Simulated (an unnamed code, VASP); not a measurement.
## Two plane-wave programs on Bi

Contents of INCAR:

```
  PREC = Accurate
  ENCUT = 520
  EDIFF = 1E-7
  ISMEAR = 0
  SIGMA = 0.15
  LREAL = False
  LASPH = True
  NELM = 60
  ALGO = Fast
  ISIF = 2
  LWAVE = False
  LCHARG = True
  GGA = PS
  LELF = True
  LVHAR = True
  NBANDS = 22
```

KPOINTS

```
regular mesh
0
Gamma
  12 12 12
```

POSCAR

```
Bi
1.0
    2.3411896687      1.3516864855      3.9540000000
   -2.3411896687      1.3516864855      3.9540000000
    0.0000000000     -2.7033729709      3.9540000000
Bi
2
Direct
    0.2338900000      0.2338900000      0.2338900000
    0.7661100000      0.7661100000      0.7661100000
```

Input for the unnamed code:

```yaml
crystal:
  lattice:
    - [2.3411896687, 1.3516864855, 3.954]
    - [-2.3411896687, 1.3516864855, 3.954]
    - [0.0, -2.7033729709, 3.954]
  atoms:
    - { symbol: Bi, position: [0.23389, 0.23389, 0.23389] }
    - { symbol: Bi, position: [0.76611, 0.76611, 0.76611] }
basis:
  ecutwfc: 420
kpoints:
  mp_grid: { grid: [12, 12, 12] }
hamiltonian:
  xc: pbesol
scf:
  occupations: { method: gaussian, width: 0.15 }
output:
  forces: true
  stress: true
  eigenvalues: true
```

Change from the starting cell: strain +0.030 along x and y, +0.000 along z, atoms carried along.

Alike in both runs: task single point; functional PBEsol; k mesh 12 × 12 × 12; occupations gaussian, width 0.15 eV; no spin polarisation.

|  | VASP | unnamed code |
| --- | --- | --- |
| version | VASP 6.6.1 | unnamed code |
| potentials or method | VASP PAW PBE potentials, release 64 (Bi_d) | scalar-relativistic, plane waves, PAW |
| plane-wave cutoff (eV) | 520 | 420 |
| valence electrons in the cell | 30 | 30 |

```csv
,VASP,unnamed code,unnamed code less VASP
gap on the k mesh at the Fermi level (eV),none,none,-
pressure (GPa),-3.2,-3.1,+0.06
"traceless stress, the component that is largest in VASP (GPa)",0.90,0.90,+0.002
rms of the force components (eV/Å),0.037,0.041,+0.0033
```

VASP's potentials were made for PBE, not for PBEsol. Atom by atom the forces differ by 0.003 eV/Å (rms over components). A gap of «none» marks a metal or a gap that the smearing closes. The functional is the same, so the differences come from potentials, cutoffs and numerics.

Spin-orbit coupling is off throughout.

Time and hardware:

- unnamed code: 14 s of wall time on 1 thread of an Arm Neoverse V1, started by `dft run input.yaml --threads 1 --pin off --max-ram 2560MiB --backend cpu --events-out ev --progress --plain --runs-dir out`.

Each run was timed once on a shared host, so it is rough. A time includes anything else that the run computed. The unnamed code was a development build.
